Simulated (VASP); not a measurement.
Runs of VASP 6.6.1 on TlZn6. The structure is that of space group Pm-3m (No. 221), or close to it. The cells are those of the table. 

```tsv
task	cell	k mesh	gap on the mesh (eV)	pressure (GPa)	largest force (eV/Å)
single point	a = 6.040 Å, 7 atoms	6 × 6 × 6	none	0.1	0.01
single point	a = 6.080 Å, 7 atoms	4 × 4 × 4	none	0.1	-
single point	a = 4.837 Å, 7 atoms	4 × 4 × 4	none	84.6	11.52
single point	a = 6.040 Å, 7 atoms	4 × 4 × 4	none	(a)	0.16
relaxation of cell and atoms	relaxed from a = 4.837 Å, 7 atoms	4 × 4 × 4	none	0.0	0.01
```

Alike in all rows: level PBE; potentials or basis VASP PAW PBE potentials, release 64 (Zn, Tl_d); no spin polarisation; cutoff (eV) 500; smearing gaussian 0.1 eV.

Q: Estimate the missing entries.

A: (a) 0.5.

Caveats: spin-orbit coupling is left out, which moves the levels of the heavy elements; forces of over 1 eV/Å act on the atoms, so gaps and moduli don't describe the material at rest (some runs).

A k mesh can miss the band edges, and the runs leave out spin-orbit coupling on Tl.

A gap of «none» marks levels without a gap at the run's occupations.

Wall times with 7 atoms in the input: PBE single point (4 runs), 30 s to 2.1 min each; PBE cell relaxation, 8.2 min. They ran on one MPI rank of Intel Xeon Platinum 8559C (Emerald Rapids). Launch command: `mpirun -np 1 vasp_std > vasp.out`. The times give a sense of scale, and aren't a controlled comparison. The hosts were shared with other jobs.
